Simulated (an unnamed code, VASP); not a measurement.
# ZnCd2S3: VASP beside the unnamed code

```
Zn Cd S
1.0
     4.85766    0.00000    0.00000
     0.00000    4.85766    0.00000
     0.00000    0.00000    5.71061
Zn Cd S
1 2 3
Cartesian
  2.4288 2.4288 2.8553
  0.0000 2.4288 0.0000
  2.4288 0.0000 0.0000
  0.0000 2.4288 2.8553
  2.4288 0.0000 2.8553
  0.0000 0.0000 2.8553
```

Alike in both runs: functional PBE; k mesh 4 × 4 × 4; occupations gaussian, width 0.1 eV; no spin polarisation.

The unnamed code relaxed the structure, and its values are those at the end. VASP's run is a single point on that final structure, the one shown.

|  | VASP | unnamed code |
| --- | --- | --- |
| version | VASP 6.6.1 | unnamed code |
| potentials or method | VASP PAW PBE potentials, release 64 (Zn, Cd, S) | scalar-relativistic, plane waves, PAW |
| plane-wave cutoff (eV) | 520 | 420 |
| valence electrons in the cell | 54 | 70 |

```csv
,VASP,unnamed code,unnamed code less VASP
gap on the k mesh at the Fermi level (eV),none,none,-
pressure (GPa),0.1,0.1,-0.07
```

A gap of «none» marks a metal or a gap that the smearing closes. With one functional, cell and mesh, what is left measures potentials, basis and numerics. VASP's potentials hold 54 valence electrons a cell and the unnamed code's 70, so a difference there can come from the potentials and not from the codes.

Cost of the runs:

- unnamed code: 52 s of wall time on 1 thread of an Intel Xeon at 2.5 GHz (Skylake/Cascade Lake), started by `dft run input.yaml --threads 1 --pin off --max-ram 2560MiB --backend cpu --events-out ev --progress --plain --runs-dir out`.

Each time is that of a single run on a host shared with other jobs, which can slow it. The unnamed code's time covers its whole relaxation, of 4 steps. The unnamed code was a development build. These times show the scale of the cost.
